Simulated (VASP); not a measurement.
A run of VASP 6.6.1 is set up as follows.

INCAR

```
SYSTEM = ZrO2
PREC = Accurate
ENCUT = 600
EDIFF = 1E-6
ISMEAR = 0
SIGMA = 0.1
LREAL = .FALSE.
LASPH = .TRUE.
NELM = 120
ALGO = Normal
ISIF = 2
LWAVE = .FALSE.
LCHARG = .FALSE.
GGA = PE
NBANDS = 33
GGA_COMPAT = .FALSE.
```

File KPOINTS:

```
regular mesh
0
G
  6 6 4
  0 0 0
```

Contents of POSCAR:

```
ZrO2
1.0
    3.6059698533     -0.0548953487      0.0593608116
    0.0055500602      3.5821780605      0.0729674661
   -0.0023496348     -0.0751016363      5.1560213539
Zr O
2 4
Direct
    0.0282059849     -0.0077740447      0.0003803766
    0.5067993040      0.4868370230      0.5000239394
   -0.0000148559      0.4707228780      0.2147943752
    0.0100191627      0.4895648791      0.7010118030
    0.5084307896     -0.0043606643      0.2941866052
    0.4757530423      0.0092530293      0.7984357455
```

Potentials or basis: VASP PAW PBE potentials, release 64 (Zr_sv, O).

Command:

```sh
$ cat potpaw_PBE.64/Zr_sv/POTCAR potpaw_PBE.64/O/POTCAR > POTCAR
$ mpirun -np 1 vasp_std > vasp.out
```

Task: Predict the largest force.

Result: 3.042 eV/Å.

Task: Estimate the band gap on the k mesh.

Result: 4.04 eV (least direct gap 4.11 eV).

Task: What does it give for the pressure?

Result: 9.3 GPa.

Forces on the atoms (eV/Å):
```
Zr  -2.024 -0.403  0.944
Zr   0.227  0.053 -0.237
O    0.403  1.218 -0.666
O   -1.057  0.335  0.589
O   -0.461 -0.801  0.154
O    2.912 -0.402 -0.783
```

Caveat: the stress differs along the axes, from 6 to 12 GPa; forces of over 1 eV/Å act on the atoms, so gaps and moduli don't describe the material at rest. A k mesh can miss the band edges.

Cost: the PBE single point behind this (6 atoms in its input) took 2 min (wall time) on one MPI rank of virtual AMD Turin. The host was shared, so the time is rough.
